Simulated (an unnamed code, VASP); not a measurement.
# One calculation of Zn3Cu, two programs

File INCAR:

```
PREC     = Accurate       # precision mode
ENCUT    = 520            # plane-wave cutoff, eV
EDIFF    = 1E-7           # SCF threshold, eV
ISMEAR   = 0              # smearing method
SIGMA    = 0.05           # smearing width, eV
LREAL    = False          # projectors in reciprocal space
LASPH    = True           # aspherical terms in the spheres
NELM     = 80             # most SCF steps
ALGO     = Normal         # electronic algorithm
ISIF     = 2              # what is computed and relaxed
LWAVE    = False          # write WAVECAR
LCHARG   = True           # write CHGCAR
LELF     = True           # ELF
LVHAR    = True         
NBANDS   = 32             # bands
```

File KPOINTS:

```
Automatic mesh
0
Gamma
  16 16 6
```

POSCAR

```
Zn3Cu
1.0
    1.5150060000     -2.1665900000      0.0000000000
    1.5150060000      2.1665900000      0.0000000000
    0.0000000000      0.0000000000      8.5410380000
Zn Cu
3 1
Direct
    0.5000000000      0.5000000000      0.7636800000
    0.0000000000      0.0000000000      0.5000000000
    0.5000000000      0.5000000000      0.2363200000
    0.0000000000      0.0000000000      0.0000000000
```

Input for the unnamed code:

```yaml
crystal:
  lattice:
    - [1.515006, -2.16659, 0.0]
    - [1.515006, 2.16659, 0.0]
    - [0.0, 0.0, 8.541038]
  atoms:
    - { symbol: Zn, position: [0.5, 0.5, 0.76368] }
    - { symbol: Zn, position: [0.0, 0.0, 0.5] }
    - { symbol: Zn, position: [0.5, 0.5, 0.23632] }
    - { symbol: Cu, position: [0.0, 0.0, 0.0] }
basis:
  ecutwfc: 420
kpoints:
  mp_grid: { grid: [16, 16, 6] }
hamiltonian:
  xc: lda
  pseudopotentials: { kind: paw }
scf:
  occupations: { method: gaussian, width: 0.05 }
output:
  forces: true
  eigenvalues: true
  eigenstates:
    nscf_kmesh: { grid: [28, 28, 8] }
    top_band: c6
    de_dk: true
    localisation: true
  stress: true
checkpoint:
  write: ck
  compress: false
  write_wavefunctions: false
  write_every: 100000
```

Alike in both runs: task single point; functional LDA; k mesh 16 × 16 × 6; occupations gaussian, width 0.05 eV; no spin polarisation.

|  | VASP | unnamed code |
| --- | --- | --- |
| version | VASP 6.6.1 | unnamed code |
| potentials or method | VASP PAW LDA potentials, release 64 (Zn, Cu) | scalar-relativistic, plane waves, PAW |
| plane-wave cutoff (eV) | 520 | 420 |
| valence electrons in the cell | 47 | 55 |

```tsv
	VASP	unnamed code	unnamed code less VASP
pressure (GPa)	-9.5	-10.1	-0.59
traceless stress, the component that is largest in VASP (GPa)	0.45	0.43	-0.025
rms of the force components (eV/Å)	0.028	0.032	+0.0044
```

LDA's correlation is that of Perdew and Zunger in VASP and of Perdew and Wang (1992) in the unnamed code. Atom by atom the forces differ by 0.004 eV/Å (rms over components). VASP's potentials hold 47 valence electrons a cell and the unnamed code's 55, so a difference there can come from the potentials and not from the codes.

How long it took:

- unnamed code: 134 s of wall time on 1 thread of an Arm Neoverse V2, started by `dft run input.yaml --threads 1 --pin off --max-ram 3072MiB --backend cpu --events-out ev --progress --plain --runs-dir out`.

Each time is that of a single run on a shared host, so it is rough. A run may also have computed things that aren't shown. The unnamed code was a development build. These times show the scale of the cost.
